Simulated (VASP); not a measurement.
Runs of VASP 6.6.1 on V. The structure is that of space group Fd-3m (No. 227), or close to it. The cells are those of the table. This isn't the form of V at room conditions, which is bcc.

| spin | cell | gap on the mesh (eV) | pressure (GPa) |
| --- | --- | --- | --- |
| collinear, antiferromagnetic start | a = 3.602 Å, angles 60.0°, 2 atoms | none | 0.9 |
| off | a = 3.038 Å, angles 60.0°, 2 atoms | none | (a) |
| off | a = 3.168 Å, angles 60.0°, 2 atoms | none | 79.5 |
| off | a = 3.602 Å, angles 60.0°, 2 atoms | none | 0.9 |
| off | a = 2.761 Å, angles 60.0°, 2 atoms | none | 466.9 |

Alike in all rows: task single point; level LDA; potentials or basis VASP PAW LDA potentials, release 64 (V_sv); k mesh 13 × 13 × 13; cutoff (eV) 500; smearing fermi-dirac 0.05 eV.

Task: Fill in the values left out.

Result: (a) 146.3.

Caveats: atoms lie so close that the PAW spheres overlap strongly, which falsifies energies and pressures (at least some runs); the cell stands under pressure (at least some runs).

A gap of «none» marks levels without a gap at the run's occupations.

Run times: 5 timed runs behind this (LDA single point; inputs of 2 atoms) needed 35 s to 3.4 min of wall time each (median 42 s), on one MPI rank of Intel Xeon 8259CL. Launch command: `mpirun -np 1 vasp_std > vasp.out`. The hosts were shared, so the times are rough.
